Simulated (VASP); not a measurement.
Here is a VASP 6.6.1 calculation.

File POSCAR:

```
HfO2
1.0
    3.6044027544      0.0000000000      0.0000000000
    0.0000000000      3.6044027544      0.0000000000
    0.0000000000      0.0000000000      5.2642250498
Hf O
2 4
Direct
    0.0000000000      0.0000000000      0.0000000000
    0.5000000000      0.5000000000      0.5000000000
    0.0000000000      0.5000000000      0.3067655587
    0.0000000000      0.5000000000      0.8067655587
    0.5000000000      0.0000000000      0.6932344413
    0.5000000000      0.0000000000      0.1932344413
```

INCAR.step1

```
PREC = Accurate ; ENCUT = 600
ISMEAR = -1 ; SIGMA = 0.02
LREAL = F ; LASPH = T
NELM = 100 ; GGA = PE
ALGO = Normal ; EDIFF = 1E-4
LWAVE = T ; LCHARG = F
```

INCAR.step2

```
PREC = Accurate ; ENCUT = 600
EDIFF = 1E-6 ; ISMEAR = -1
SIGMA = 0.02 ; LREAL = F
LASPH = T ; NELM = 100
ALGO = Normal ; ISIF = 3
LWAVE = F ; LCHARG = F
METAGGA = R2SCAN ; LMIXTAU = T
IBRION = 2 ; NSW = 80
EDIFFG = -0.005 ; ISTART = 1
```

File KPOINTS:

```
regular mesh
0
Gamma
  6 6 4
```

Potentials or basis: VASP PAW PBE potentials, release 64 (Hf_pv, O).

Command:

```bash
$ cat potpaw_PBE.64/Hf_pv/POTCAR potpaw_PBE.64/O/POTCAR > POTCAR
$ cp INCAR.step1 INCAR
$ mpirun -np 1 vasp_std > vasp.out
$ cp INCAR.step2 INCAR
$ mpirun -np 1 vasp_std > vasp.out
```

Problem. Estimate the space group after relaxing (to 0.1 Å).

Solution. P4_2/nmc (No. 137).

Problem. Predict the relaxed volume.

Solution. 10.91 Å³/atom.

Final structure:
```cif
data_structure
_symmetry_space_group_name_H-M 'P 1'
_symmetry_Int_Tables_number 1
_cell_length_a 3.5596
_cell_length_b 3.5596
_cell_length_c 5.1675
_cell_angle_alpha 90.000
_cell_angle_beta 90.000
_cell_angle_gamma 90.000
_cell_volume 65.48
loop_
_atom_site_label
_atom_site_type_symbol
_atom_site_fract_x
_atom_site_fract_y
_atom_site_fract_z
_atom_site_occupancy
Hf1 Hf 0.00000 0.00000 0.00000 1
Hf2 Hf 0.50000 0.50000 0.50000 1
O1 O 0.00000 0.50000 0.30255 1
O2 O 0.00000 0.50000 0.80255 1
O3 O 0.50000 0.00000 0.69745 1
O4 O 0.50000 0.00000 0.19745 1
```

Caveat: the PAW data sets were made with another functional, which shifts forces and pressure a little.

Time and hardware: the r2SCAN cell relaxation behind this (6 atoms in its input) took 31 min of wall time on one MPI rank of Intel Xeon Platinum 8488C (Sapphire Rapids). The host was shared, so the time is rough.
